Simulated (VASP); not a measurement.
The system is P.

```xyz
3
Lattice="-2.2495 2.4319 2.8306 2.2495 -2.4319 2.8306 2.2495 2.4319 -2.8306" Properties=species:S:1:pos:R:3 pbc="T T T"
P     2.2495    0.0000    0.0000
P     0.0000    2.4319    0.0000
P     0.0000    0.0000    2.8306
```

The cell was generated, and may not be a known phase.

| Property | Result |
| --- | --- |
| Program | VASP 6.6.1 |
| Task | relaxation of cell and atoms |
| Functional | PBE |
| Potentials or basis | VASP PAW PBE potentials, release 64 (P) |
| Cutoff | 500 eV |
| k mesh | 6 × 6 × 6 |
| Occupations | gaussian, width 0.1 eV |
| Spin | no spin polarisation |

At the start: pressure -6.4 GPa; volume 20.65 Å³/atom.

Where does the relaxation end?

Over 11 steps the energy falls by 183.2 meV/atom and the volume is 17.00 Å³/atom (-17.7 %); space group Immm (No. 71, to 0.1 Å) before, Im-3m (No. 229, to 0.1 Å).

Step by step:
```csv
step,energy change (eV),largest force (eV/Å),pressure (GPa),volume (Å³)
1,0.0000,0.0000,-6.42,61.94
2,-0.3548,0.0000,-1.37,54.71
3,-0.3628,0.0000,-0.10,53.71
4,-0.4590,0.0000,-0.09,52.09
5,-0.5316,0.0000,1.42,50.25
6,-0.0881,0.0000,13.38,46.24
7,-0.5380,0.0000,1.92,49.93
8,-0.5389,0.0000,2.39,49.67
9,-0.5447,0.0000,-1.30,51.80
10,-0.5494,0.0000,0.13,50.92
11,-0.5496,0.0000,-0.01,51.01
```

Final structure:
```xyz
3
Lattice="-2.3361 2.3361 2.3367 2.3361 -2.3361 2.3367 2.3361 2.3361 -2.3367" Properties=species:S:1:pos:R:3 pbc="T T T"
P     2.3361    0.0000    0.0000
P     2.3361    0.0000    2.3367
P     0.0000    0.0000    2.3367
```

Caveat: the volume moved by over 15 % at a fixed basis, so the end points are rough; an odd number of electrons without spin polarisation forces a metal; a magnetic or distorted state may lie lower.

Timing: the PBE cell relaxation behind this (3 atoms in its input) took 2.2 min on one MPI rank of Intel Xeon (Emerald Rapids). Command: `mpirun -np 1 vasp_std > vasp.out`. The host was shared, so the time is rough.
